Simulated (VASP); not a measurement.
# Ta2O5 (P2/m) in VASP: single point with LDA

Aim: the single point of Ta2O5 with LDA.

Everything below comes from runs of VASP 6.6.1. Logs are shortened: lines on timing, memory, paths and dates and some standing lists are left out, and cuts for length are marked.

### 1 The cell of the first run

It takes space group P2/m (No. 10, monoclinic). Conventional cell: a = 3.841 Å, b = 3.863 Å, c = 6.778 Å, α = 90.00°, β = 105.57°, γ = 90.00°. Within 2.5 Å of Ta (site symmetry m) lie 6 O at 1.91 to 2.20 Å. Within 2.6 Å of O (site symmetry m) lie 2 Ta at 1.93 Å. Within 2.6 Å of O (site symmetry m) lie 3 Ta at 1.98 to 2.20 Å and 2 O at 2.55 Å. O (site symmetry 2/m) has 2 Ta at 1.91 Å within 2.5 Å.

### 2 Single point, LDA

Contents of INCAR:

```
SYSTEM = Ta2O5
  PREC = Accurate
  ENCUT = 600
  EDIFF = 1E-6
  ISMEAR = 0
  SIGMA = 0.02
  LREAL = .False.
  LASPH = .True.
  NELM = 120
  ALGO = Normal
  ISIF = 2
  LWAVE = .False.
  LCHARG = .False.
  NBANDS = 35
  GGA_COMPAT = .False.
```

Contents of KPOINTS:

```
regular mesh
0
Gamma
  8 8 4
  0 0 0
```

Contents of POSCAR:

```
Ta2O5
1.0
    3.8414080100      0.0000000000      0.0000000000
    0.0000000000      3.8627157500      0.0000000000
   -1.8189421400      0.0000000000      6.5289594200
Ta O
2 5
Direct
    0.6486730234      0.0000000000      0.7919119372
    0.3513269766      0.0000000000      0.2080880628
    0.6595678262      0.5000000000      0.7983654414
    0.3404321738      0.5000000000      0.2016345586
    0.1894882777      0.0000000000      0.8717051549
    0.8105117223      0.0000000000      0.1282948451
    0.5000000000      0.0000000000      0.5000000000
```

Potentials or basis: VASP PAW LDA potentials, release 64 (Ta_pv, O).

Launch:

```bash
$ cat potpaw_LDA.64/Ta_pv/POTCAR potpaw_LDA.64/O/POTCAR > POTCAR
$ mpirun -np 1 vasp_std > vasp.out
```

OUTCAR:

```text
SYSTEM = Ta2O5
   PREC = Accurate
   ENCUT = 600
   EDIFF = 1E-6
   ISMEAR = 0
   LREAL = .False.
   LASPH = .True.
   NELM = 120
   ISIF = 2

 ion  position               nearest neighbor table
   1  0.649  0.000  0.792-   7 1.91   3 1.93   3 1.93   5 1.98   5 2.00   6 2.20   2 3.32   2 3.34

   2  0.351  0.000  0.208-   7 1.91   4 1.93   4 1.93   6 1.98   6 2.00   5 2.20   1 3.32   1 3.34

   3  0.660  0.500  0.798-   1 1.93   1 1.93
   4  0.340  0.500  0.202-   2 1.93   2 1.93
   5  0.189  0.000  0.872-   1 1.98   1 2.00   2 2.20
   6  0.811  0.000  0.128-   2 1.98   2 2.00   1 2.20
   7  0.500  0.000  0.500-   1 1.91   2 1.91

  LATTYP: Found a simple monoclinic cell.
 ALAT       =     3.8414080100
 B/A-ratio  =     1.0055468568
 C/A-ratio  =     1.7643530632
 COS(beta)  =    -0.2683755522

  Lattice vectors:

 A1 = (   3.8414080100,   0.0000000000,   0.0000000000)
 A2 = (   0.0000000000,   3.8627157500,   0.0000000000)
 A3 = (  -1.8189421400,   0.0000000000,   6.5289594200)

Analysis of symmetry for initial positions (statically):
=====================================================================
 Subroutine PRICEL returns:
 Original cell was already a primitive cell.

 Routine SETGRP: Setting up the symmetry group for a
 simple monoclinic supercell.

 Subroutine GETGRP returns: Found  4 space group operations
 (whereof  4 operations were pure point group operations)
 out of a pool of  4 trial point group operations.

The static configuration has the point symmetry C_2h.

Analysis of symmetry for dynamics (positions and initial velocities):
=====================================================================
 Subroutine PRICEL returns:
 Original cell was already a primitive cell.

 Routine SETGRP: Setting up the symmetry group for a
 simple monoclinic supercell.

 Subroutine GETGRP returns: Found  4 space group operations
 (whereof  4 operations were pure point group operations)
 out of a pool of  4 trial point group operations.

The dynamic configuration has the point symmetry C_2h.

 Subroutine INISYM returns: Found  4 space group operations
 (whereof  4 operations are pure point group operations),
 and found     1 'primitive' translations

----------------------------------------------------------------------------------------

                                     Primitive cell

  volume of cell :      96.8784

  direct lattice vectors                    reciprocal lattice vectors
     3.841408010  0.000000000  0.000000000     0.260321215  0.000000000  0.072524456
     0.000000000  3.862715750  0.000000000     0.000000000  0.258885216  0.000000000
    -1.818942140  0.000000000  6.528959420     0.000000000  0.000000000  0.153163764

  length of vectors
     3.841408010  3.862715750  6.777599989     0.270234956  0.258885216  0.153163764

  position of ions in fractional coordinates (direct lattice)
     0.648673023  0.000000000  0.791911937
     0.351326977  0.000000000  0.208088063
     0.659567826  0.500000000  0.798365441
     0.340432174  0.500000000  0.201634559
     0.189488278  0.000000000  0.871705155
     0.810511722  0.000000000  0.128294845
     0.500000000  0.000000000  0.500000000

  ion indices of the primitive-cell ions
   primitive index   ion index
                 1           1
                 2           2
                 3           3
                 4           4
                 5           5
                 6           6
                 7           7

----------------------------------------------------------------------------------------

 KPOINTS: regular mesh

Automatic generation of k-mesh.
 Grid dimensions read from file:
 generate k-points for:    8    8    4

 Generating k-lattice:

  Cartesian coordinates                     Fractional coordinates (reciprocal lattice)
     0.032540152  0.000000000  0.009065557     0.125000000  0.000000000  0.000000000
     0.000000000  0.032360652  0.000000000     0.000000000  0.125000000  0.000000000
     0.000000000  0.000000000  0.038290941     0.000000000  0.000000000  0.250000000

  Length of vectors
     0.033779370  0.032360652  0.038290941

  Shift w.r.t. Gamma in fractional coordinates (k-lattice)
     0.000000000  0.000000000  0.000000000

 Subroutine IBZKPT returns following result:
 ===========================================

 Found     90 irreducible k-points:

 Following reciprocal coordinates:
            Coordinates               Weight
  0.000000  0.000000  0.000000      1.000000
  0.125000  0.000000  0.000000      2.000000
  0.250000  0.000000  0.000000      2.000000
  0.375000  0.000000  0.000000      2.000000
  0.500000  0.000000  0.000000      1.000000
  0.000000  0.125000  0.000000      2.000000
[... 16 lines left out ...]
  0.250000  0.500000  0.000000      2.000000
  0.375000  0.500000  0.000000      2.000000
 [... further k-points ...]
   k-points           NKPTS =     90   k-points in BZ     NKDIM =     90   number of bands    NBANDS=     35
   number of dos      NEDOS =    301   number of ions     NIONS =      7
   total plane-waves  NPLWV =  55296
   dimension x,y,z NGX =    32 NGY =   32 NGZ =   54
   dimension x,y,z NGXF=    64 NGYF=   64 NGZF=  108
   ions per type =               2   5
   NGX,Y,Z   is equivalent  to a cutoff of  13.85, 13.77, 13.25 a.u.
   NGXF,Y,Z  is equivalent  to a cutoff of  27.70, 27.54, 26.49 a.u.
 SYSTEM =  Ta2O5
   PREC   = accura    normal or accurate (medium, high low for compatibility)
   ISTART =      0    job   : 0-new  1-cont  2-samecut
   ICHARG =      2    charge: 1-file 2-atom 10-const
   ISPIN  =      1    spin polarized calculation?
   LNONCOLLINEAR =      F non collinear calculations
   LSORBIT =      F    spin-orbit coupling
   LASPH  =      T    aspherical Exc in radial PAW
   ENCUT  =  600.0 eV  44.10 Ry    6.64 a.u.   7.67  7.71 13.54*2*pi/ulx,y,z
   NELM   =    120;   NELMIN=  2; NELMDL= -5     # of ELM steps
   EDIFF  = 0.1E-05   stopping-criterion for ELM
   LREAL  =      F    real-space projection
   EDIFFG = 0.1E-04   stopping-criterion for IOM
   NSW    =      0    number of steps for IOM
   IBRION =     -1    ionic relax: 0-MD 1-quasi-New 2-CG
   NFREE  =      0    steps in history (QN), initial steepest desc. (CG)
   ISIF   =      2    stress and relaxation
   ISYM   =      2    0-nonsym 1-usesym 2-fastsym
   POTIM  = 0.5000    time-step for ionic-motion
   TEBEG  =    0.0;   TEEND  =   0.0 temperature during run
   PSTRESS=    0.0 pullay stress
   NELECT =      52.0000    total number of electrons
   NUPDOWN=      -1.0000    fix difference up-down
   EMIN   =  10.00;   EMAX   =-10.00  energy-range for DOS
   EFERMI =   0.00;   METHOD = LEGACY
   ISMEAR =     0;   SIGMA  =   0.02  broadening in eV -4-tet -1-fermi 0-gaus
   EFERMI_NEDOS =   21; number of points for ismear=-14 and -15
   IALGO  =     38    algorithm
   IMIX   =      4    mixing-type and parameters
     AMIX     =   0.40;   BMIX     =  1.00
     AMIX_MAG =   1.60;   BMIX_MAG =  1.00
  volume/ion in A,a.u.               =      13.84        93.40
  Fermi-wavevector in a.u.,A,eV,Ry     =   1.330455  2.514196 24.083820  1.770111
  Thomas-Fermi vector in A             =   2.459541
   LORBIT       =      0    0 simple, 1 ext, 2 COOP (PROOUT), +10 PAW based schemes
   GGA     = CA    functional components
   LHFCALC =     F    Hartree Fock is set to
   AEXX    =    0.0000 exact exchange contribution
   IVDW    =     0    specifies the selected vdW correction
   LEPSILON=     F    determine dielectric tensor
   LRPA    =     F    only Hartree local field effects (RPA)
 non-spin polarized calculation
 Gauss-broadening in eV      SIGMA  =   0.02
  energy-cutoff  :      600.00
  volume of cell :       96.88
 maximum number of plane-waves:      3260
   NGX = 15   NGY = 15   NGZ = 27

 number of electron      51.9999991 magnetization

 Free energy of the ion-electron system (eV)
  ---------------------------------------------------
  ext. energy  EPLUGINS =         0.00000000
  ---------------------------------------------------
  free energy    TOTEN  =       -74.19732425 eV

  energy without entropy =      -74.19732425  energy(sigma->0) =      -74.19732425

 E-fermi :   0.8475     XC(G=0): -10.4730

 val. band max:        0.7633901856   @ k =   0.5000   0.5000   0.5000
 cond. band min:       2.8213219864   @ k =   0.0000   0.0000   0.5000
 fundamental gap:      2.0579318008
 Fermi energy:         0.8474820765

 k-point     1 :       0.0000    0.0000    0.0000
  band No.  band energies     occupation
      1     -33.7070      2.00000
      2     -33.5274      2.00000
      3     -33.4657      2.00000
      4     -33.4544      2.00000
      5     -33.3315      2.00000
      6     -33.3102      2.00000
[... 27 lines left out ...]
     34       7.9734      0.00000
     35       8.1760      0.00000

 k-point     2 :       0.1250    0.0000    0.0000
  band No.  band energies     occupation
      1     -33.7044      2.00000
      2     -33.5500      2.00000
      3     -33.4784      2.00000
      4     -33.4548      2.00000
      5     -33.3301      2.00000
      6     -33.3103      2.00000
[... 27 lines left out ...]
     34       8.0162      0.00000
     35       8.3929      0.00000

 k-point     3 :       0.2500    0.0000    0.0000
  band No.  band energies     occupation
      1     -33.7004      2.00000
      2     -33.5987      2.00000
      3     -33.5061      2.00000
      4     -33.4615      2.00000
      5     -33.3262      2.00000
      6     -33.3109      2.00000
[... 27 lines left out ...]
     34       7.8658      0.00000
     35       8.6983      0.00000
[... 723 lines left out ...]
 k-point    23 :       0.2500    0.5000    0.0000
  band No.  band energies     occupation
      1     -33.6945      2.00000
      2     -33.5932      2.00000
      3     -33.5011      2.00000
      4     -33.4567      2.00000
      5     -33.4492      2.00000
      6     -33.4318      2.00000
[... 27 lines left out ...]
     34       8.6844      0.00000
     35       9.3907      0.00000

 k-point    24 :       0.3750    0.5000    0.0000
  band No.  band energies     occupation
      1     -33.6956      2.00000
      2     -33.6385      2.00000
      3     -33.5189      2.00000
      4     -33.4702      2.00000
      5     -33.4437      2.00000
      6     -33.4336      2.00000
[... 27 lines left out ...]
     34       9.0279      0.00000
     35       9.5716      0.00000

 [... further k-points ...]
[... 5 lines left out ...]
  --------------------------------------------------------------------------------------
  -------------------------------------------------------------------------------------
  Total       -2.8325818     -2.5018480     -3.1181945      0.0000000      0.0000000     -0.1864316
  in kB      -46.8452849    -41.3756034    -51.5687523      0.0000000      0.0000000     -3.0832081
  external PRESSURE =     -46.5965469 kB  Pullay stress =       0.0000000 kB

 VOLUME and BASIS-vectors are now :
 -----------------------------------------------------------------------------
  energy-cutoff  :      600.00
  volume of cell :       96.88
      direct lattice vectors                 reciprocal lattice vectors
     3.841408010  0.000000000  0.000000000     0.260321215  0.000000000  0.072524456
     0.000000000  3.862715750  0.000000000     0.000000000  0.258885216  0.000000000
    -1.818942140  0.000000000  6.528959420     0.000000000  0.000000000  0.153163764

 POSITION                                       TOTAL-FORCE (eV/Angst)
 -----------------------------------------------------------------------------------
      1.05138      0.00000      5.17036         0.009195      0.000000      0.028971
      0.97109      0.00000      1.35860        -0.009195      0.000000     -0.028971
      1.08149      1.93136      5.21250         0.005115      0.000000      0.006364
      0.94098      1.93136      1.31646        -0.005115     -0.000000     -0.006364
     -0.85768      0.00000      5.69133        -0.011196      0.000000      0.000523
      2.88015      0.00000      0.83763         0.011196      0.000000     -0.000523
      1.01123      0.00000      3.26448         0.000000      0.000000      0.000000
 -----------------------------------------------------------------------------------
    total drift:                                0.000000     -0.000000      0.000000

  FREE ENERGIE OF THE ION-ELECTRON SYSTEM (eV)
  ---------------------------------------------------
  free  energy   TOTEN  =       -74.1973242466 eV

  energy  without entropy=      -74.1973242466  energy(sigma->0) =      -74.19732425
```

Wall time 8.6 min (1 thread of Oxide Virtual Turin-like, shared host); peak memory 0.36 GiB.

What came out:

| Property | Result |
| --- | --- |
| Free energy | -74.1973 eV |
| Pressure | -4.7 GPa |
| Largest force | 0.030 eV/Å |
| Band gap on the k mesh | 2.06 eV (least direct gap 2.72 eV) |

Forces in eV/Å, atoms in the order of the input:
```
Ta   0.009  0.000  0.029
Ta  -0.009  0.000 -0.029
O    0.005  0.000  0.006
O   -0.005  0.000 -0.006
O   -0.011  0.000  0.001
O    0.011  0.000 -0.001
O    0.000  0.000  0.000
```

Stress tensor (GPa, compression positive):
```
-4.68  0.00 -0.31
 0.00 -4.14  0.00
-0.31  0.00 -5.16
```

Caveat: the cell stands under tension; spin-orbit coupling is left out, which moves the levels of the heavy elements. A k mesh can miss the band edges.
